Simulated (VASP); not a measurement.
# Ho4S (P3m1) in VASP: single point with PBE

Aim: the single point of Ho4S with PBE.

All numbers are computed with VASP 6.6.1; they aren't measurements. Logs are shortened: lines on timing, memory, paths and dates and some standing lists are left out, and cuts for length are marked.

## Step 1: The cell of the first run

The typed cell holds 5 atoms: a = 6.433 Å, b = 6.433 Å, c = 5.117 Å, α = 90.00°, β = 90.00°, γ = 120.00°.

The cell was generated, and may not be a known phase.

## Step 2: Single point, PBE

Contents of INCAR:

```
SYSTEM = Ho4S
PREC = Accurate ; ENCUT = 500
EDIFF = 1E-6 ; ISMEAR = 0
SIGMA = 0.2 ; LREAL = .FALSE.
LASPH = .TRUE. ; NELM = 200
ALGO = Normal ; ISIF = 2
LWAVE = .FALSE. ; LCHARG = .TRUE.
GGA = PE ; LELF = .TRUE.
LVHAR = .TRUE. ; NBANDS = 29
GGA_COMPAT = .FALSE. ; LMAXMIX = 6
```

Contents of KPOINTS:

```
Automatic mesh
0
G
  4 4 3
  0 0 0
```

Contents of POSCAR:

```
Ho4S
1.0
    6.4328273157     -0.0000000036      0.0000000000
   -3.2164136547      5.5709918753      0.0000000000
    0.0000000000      0.0000000000      5.1167832082
Ho S
4 1
Direct
    0.5059191232      0.4940808768      0.2298315391
    0.5059191232      0.0118382464      0.2298315391
    0.9881617536      0.4940808768      0.2298315391
    0.3333333333      0.6666666667      0.7299032259
    0.6666666667      0.3333333333      0.7300114267
```

Potentials or basis: VASP PAW PBE potentials, release 64 (Ho_3, S), 4f in core.

The run is started by

```console
cat potpaw_PBE.64/Ho_3/POTCAR potpaw_PBE.64/S/POTCAR > POTCAR
mpirun -np 1 vasp_std > vasp.out
```

OUTCAR:

```text
SYSTEM = Ho4S
   PREC = Accurate
   ENCUT = 500
   EDIFF = 1E-6
   ISMEAR = 0
   LREAL = .FALSE.
   LASPH = .TRUE.
   NELM = 200
   ISIF = 2
   GGA = PE

 ion  position               nearest neighbor table
   1  0.506  0.494  0.230-   2 3.10   3 3.10   5 3.12   5 3.12   4 3.20   4 3.20   2 3.33   3 3.33

   2  0.506  0.012  0.230-   1 3.10   3 3.10   5 3.12   5 3.12   4 3.20   4 3.20   1 3.33   3 3.33

   3  0.988  0.494  0.230-   2 3.10   1 3.10   5 3.12   5 3.12   4 3.20   4 3.20   2 3.33   1 3.33

   4  0.333  0.667  0.730-   2 3.20   3 3.20   1 3.20   2 3.20   3 3.20   1 3.20
   5  0.667  0.333  0.730-   2 3.12   3 3.12   1 3.12   2 3.12   3 3.12   1 3.12

  LATTYP: Found a hexagonal cell.
 ALAT       =     6.4328273157
 C/A-ratio  =     0.7954174669

  Lattice vectors:

 A1 = (   6.4328273157,  -0.0000000036,   0.0000000000)
 A2 = (  -3.2164136547,   5.5709918753,   0.0000000000)
 A3 = (   0.0000000000,   0.0000000000,   5.1167832082)

Analysis of symmetry for initial positions (statically):
=====================================================================
 Subroutine PRICEL returns:
 Original cell was already a primitive cell.

 Routine SETGRP: Setting up the symmetry group for a
 hexagonal supercell.

 Subroutine GETGRP returns: Found  6 space group operations
 (whereof  6 operations were pure point group operations)
 out of a pool of 24 trial point group operations.

The static configuration has the point symmetry C_3v.

Analysis of symmetry for dynamics (positions and initial velocities):
=====================================================================
 Subroutine PRICEL returns:
 Original cell was already a primitive cell.

 Routine SETGRP: Setting up the symmetry group for a
 hexagonal supercell.

 Subroutine GETGRP returns: Found  6 space group operations
 (whereof  6 operations were pure point group operations)
 out of a pool of 24 trial point group operations.

The dynamic configuration has the point symmetry C_3v.

 Subroutine INISYM returns: Found  6 space group operations
 (whereof  6 operations are pure point group operations),
 and found     1 'primitive' translations

----------------------------------------------------------------------------------------

                                     Primitive cell

  volume of cell :     183.3713

  direct lattice vectors                    reciprocal lattice vectors
     6.432827316 -0.000000004  0.000000000     0.155452642  0.089750624  0.000000000
    -3.216413655  5.570991875  0.000000000     0.000000000  0.179501249  0.000000000
     0.000000000  0.000000000  5.116783208     0.000000000  0.000000000  0.195435288

  length of vectors
     6.432827316  6.432827316  5.116783208     0.179501249  0.179501249  0.195435288

  position of ions in fractional coordinates (direct lattice)
     0.505919123  0.494080877  0.229831539
     0.505919123  0.011838246  0.229831539
     0.988161754  0.494080877  0.229831539
     0.333333333  0.666666667  0.729903226
     0.666666667  0.333333333  0.730011427

  ion indices of the primitive-cell ions
   primitive index   ion index
                 1           1
                 2           2
                 3           3
                 4           4
                 5           5

----------------------------------------------------------------------------------------

 KPOINTS: Automatic mesh

Automatic generation of k-mesh.
 Grid dimensions read from file:
 generate k-points for:    4    4    3

 Generating k-lattice:

  Cartesian coordinates                     Fractional coordinates (reciprocal lattice)
     0.038863160  0.022437656  0.000000000     0.250000000  0.000000000  0.000000000
     0.000000000  0.044875312  0.000000000     0.000000000  0.250000000  0.000000000
     0.000000000  0.000000000  0.065145096     0.000000000  0.000000000  0.333333333

  Length of vectors
     0.044875312  0.044875312  0.065145096

  Shift w.r.t. Gamma in fractional coordinates (k-lattice)
     0.000000000  0.000000000  0.000000000

 Subroutine IBZKPT returns following result:
 ===========================================

 Found      9 irreducible k-points:

 Following reciprocal coordinates:
            Coordinates               Weight
  0.000000  0.000000  0.000000      1.000000
  0.250000  0.000000  0.000000      6.000000
  0.500000  0.000000  0.000000      3.000000
  0.250000  0.250000  0.000000      6.000000
  0.000000  0.000000  0.333333      2.000000
  0.250000  0.000000  0.333333      6.000000
  0.000000  0.250000  0.333333      6.000000
  0.500000  0.000000  0.333333      6.000000
  0.250000  0.250000  0.333333     12.000000
   k-points           NKPTS =      9   k-points in BZ     NKDIM =      9   number of bands    NBANDS=     29
   number of dos      NEDOS =    301   number of ions     NIONS =      5
   total plane-waves  NPLWV =  92160
   dimension x,y,z NGX =    48 NGY =   48 NGZ =   40
   dimension x,y,z NGXF=    96 NGYF=   96 NGZF=   80
   ions per type =               4   1
   NGX,Y,Z   is equivalent  to a cutoff of  12.40, 12.40, 13.00 a.u.
   NGXF,Y,Z  is equivalent  to a cutoff of  24.81, 24.81, 25.99 a.u.
 SYSTEM =  Ho4S
   PREC   = accura    normal or accurate (medium, high low for compatibility)
   ISTART =      0    job   : 0-new  1-cont  2-samecut
   ICHARG =      2    charge: 1-file 2-atom 10-const
   ISPIN  =      1    spin polarized calculation?
   LNONCOLLINEAR =      F non collinear calculations
   LSORBIT =      F    spin-orbit coupling
   LASPH  =      T    aspherical Exc in radial PAW
   ENCUT  =  500.0 eV  36.75 Ry    6.06 a.u.  11.73 11.73  9.33*2*pi/ulx,y,z
   NELM   =    200;   NELMIN=  2; NELMDL= -5     # of ELM steps
   EDIFF  = 0.1E-05   stopping-criterion for ELM
   LREAL  =      F    real-space projection
   EDIFFG = 0.1E-04   stopping-criterion for IOM
   NSW    =      0    number of steps for IOM
   IBRION =     -1    ionic relax: 0-MD 1-quasi-New 2-CG
   NFREE  =      0    steps in history (QN), initial steepest desc. (CG)
   ISIF   =      2    stress and relaxation
   ISYM   =      2    0-nonsym 1-usesym 2-fastsym
   POTIM  = 0.5000    time-step for ionic-motion
   TEBEG  =    0.0;   TEEND  =   0.0 temperature during run
   PSTRESS=    0.0 pullay stress
   NELECT =      42.0000    total number of electrons
   NUPDOWN=      -1.0000    fix difference up-down
   EMIN   =  10.00;   EMAX   =-10.00  energy-range for DOS
   EFERMI =   0.00;   METHOD = LEGACY
   ISMEAR =     0;   SIGMA  =   0.20  broadening in eV -4-tet -1-fermi 0-gaus
   EFERMI_NEDOS =   21; number of points for ismear=-14 and -15
   IALGO  =     38    algorithm
   IMIX   =      4    mixing-type and parameters
     AMIX     =   0.40;   BMIX     =  1.00
     AMIX_MAG =   1.60;   BMIX_MAG =  1.00
  volume/ion in A,a.u.               =      36.67       247.49
  Fermi-wavevector in a.u.,A,eV,Ry     =   1.001646  1.892836 13.650644  1.003294
  Thomas-Fermi vector in A             =   2.134081
   LORBIT       =      0    0 simple, 1 ext, 2 COOP (PROOUT), +10 PAW based schemes
   GGA     = PE    functional components
   LHFCALC =     F    Hartree Fock is set to
   AEXX    =    0.0000 exact exchange contribution
   IVDW    =     0    specifies the selected vdW correction
   LEPSILON=     F    determine dielectric tensor
   LRPA    =     F    only Hartree local field effects (RPA)
 non-spin polarized calculation
 Gauss-broadening in eV      SIGMA  =   0.20
  energy-cutoff  :      500.00
  volume of cell :      183.37
 maximum number of plane-waves:      4669
 NGX is ok and might be reduce to    48
   NGX = 23   NGY = 23   NGZ = 19

 number of electron      42.0000004 magnetization

 Free energy of the ion-electron system (eV)
  ---------------------------------------------------
  ext. energy  EPLUGINS =         0.00000000
  ---------------------------------------------------
  free energy    TOTEN  =       -19.85557645 eV

  energy without entropy =      -19.68118914  energy(sigma->0) =      -19.76838280

 E-fermi :   1.9602     XC(G=0):  -8.5086

 val. band max:        1.9298393575   @ k =   0.2500   0.2500   0.0000
 cond. band min:       1.9704558525   @ k =   0.2500   0.0000   0.0000
 fundamental gap:      0.0406164950
 Fermi energy:         1.9601586478

 k-point     1 :       0.0000    0.0000    0.0000
  band No.  band energies     occupation
      1     -22.8793      2.00000
      2     -22.7745      2.00000
      3     -22.6387      2.00000
      4     -22.6387      2.00000
      5     -22.4124      2.00000
      6     -22.4124      2.00000
[... 21 lines left out ...]
     28       4.1256      0.00000
     29       4.2281      0.00000

 k-point     2 :       0.2500    0.0000    0.0000
  band No.  band energies     occupation
      1     -22.8018      2.00000
      2     -22.7513      2.00000
      3     -22.6022      2.00000
      4     -22.5815      2.00000
      5     -22.4122      2.00000
      6     -22.4107      2.00000
[... 21 lines left out ...]
     28       4.0016      0.00000
     29       4.1437      0.00000

 k-point     3 :       0.5000    0.0000    0.0000
  band No.  band energies     occupation
      1     -22.7436      2.00000
      2     -22.7229      2.00000
      3     -22.5073      2.00000
      4     -22.4820      2.00000
      5     -22.4377      2.00000
      6     -22.4078      2.00000
[... 21 lines left out ...]
     28       3.6174      0.00000
     29       3.7451      0.00000

 k-point     4 :       0.2500    0.2500    0.0000
  band No.  band energies     occupation
      1     -22.7229      2.00000
      2     -22.7138      2.00000
      3     -22.5608      2.00000
      4     -22.4832      2.00000
      5     -22.4377      2.00000
      6     -22.4339      2.00000
[... 117 lines left out ...]
     28       3.7760      0.00000
     29       3.9094      0.00000

 k-point     8 :       0.5000    0.0000    0.3333
  band No.  band energies     occupation
      1     -22.7902      2.00000
      2     -22.6785      2.00000
      3     -22.6339      2.00000
      4     -22.5230      2.00000
      5     -22.4591      2.00000
      6     -22.4053      2.00000
[... 21 lines left out ...]
     28       3.8115      0.00000
     29       3.8256      0.00000

 k-point     9 :       0.2500    0.2500    0.3333
  band No.  band energies     occupation
      1     -22.7638      2.00000
      2     -22.6845      2.00000
      3     -22.6345      2.00000
      4     -22.5542      2.00000
      5     -22.4859      2.00000
      6     -22.4224      2.00000
[... 21 lines left out ...]
     28       3.7158      0.00000
     29       4.0119      0.00000

------------------------ aborting loop because EDIFF is reached ----------------------------------------

  FORCE on cell =-STRESS in cart. coord.  units (eV):
  Direction    XX          YY          ZZ          XY          YZ          ZX
  --------------------------------------------------------------------------------------
  -------------------------------------------------------------------------------------
  Total        0.8214868      0.8214868      0.0958318      0.0000000     -0.0000000     -0.0000000
  in kB        7.1776081      7.1776081      0.8373146      0.0000000     -0.0000000     -0.0000000
  external PRESSURE =       5.0641769 kB  Pullay stress =       0.0000000 kB

 VOLUME and BASIS-vectors are now :
 -----------------------------------------------------------------------------
  energy-cutoff  :      500.00
  volume of cell :      183.37
      direct lattice vectors                 reciprocal lattice vectors
     6.432827316 -0.000000004  0.000000000     0.155452642  0.089750624  0.000000000
    -3.216413655  5.570991875  0.000000000     0.000000000  0.179501249  0.000000000
     0.000000000  0.000000000  5.116783208     0.000000000  0.000000000  0.195435288

 POSITION                                       TOTAL-FORCE (eV/Angst)
 -----------------------------------------------------------------------------------
      1.66532      2.75252      1.17600         0.002564     -0.001480      0.000499
      3.21641      0.06595      1.17600         0.000000      0.002961      0.000499
      4.76751      2.75252      1.17600        -0.002564     -0.001480      0.000499
      0.00000      3.71399      3.73476        -0.000000      0.000000     -0.001577
      3.21641      1.85700      3.73531         0.000000      0.000000      0.000079
 -----------------------------------------------------------------------------------
    total drift:                               -0.000000      0.000000      0.000103

  FREE ENERGIE OF THE ION-ELECTRON SYSTEM (eV)
  ---------------------------------------------------
  free  energy   TOTEN  =       -19.8555764485 eV

  energy  without entropy=      -19.6811891436  energy(sigma->0) =      -19.76838280
```

It took 79 s on 1 thread of Intel Xeon Platinum 8175M at 2.50GHz (Skylake/Cascade Lake), shared host; peak memory 0.29 GiB.

What came out:

```
Free energy            : -19.8556 eV
Pressure               : 0.5 GPa
Largest force          : 0.003 eV/Å
Band gap on the k mesh : zero (bands 21 and 22 overlap by 0.31 eV)
```

Forces in eV/Å, atoms in the order of the input:
```
Ho   0.003 -0.001  0.000
Ho   0.000  0.003  0.000
Ho  -0.003 -0.001  0.000
Ho   0.000  0.000 -0.002
S    0.000  0.000  0.000
```

Stress tensor (GPa, compression positive):
```
0.72 0.00 0.00
0.00 0.72 0.00
0.00 0.00 0.08
```

Caveat: the k points lie up to 0.41 Å⁻¹ apart; spin-orbit coupling is left out, which moves the levels of the heavy elements; the 4f electrons are frozen in the core, so they carry no moment and show no levels; the run has no spin polarisation. Spin polarisation is off, so any magnetic state and its effect on volume and gap are missing.

The gap in the log of VASP goes by the Fermi energy; the results here count the filled bands.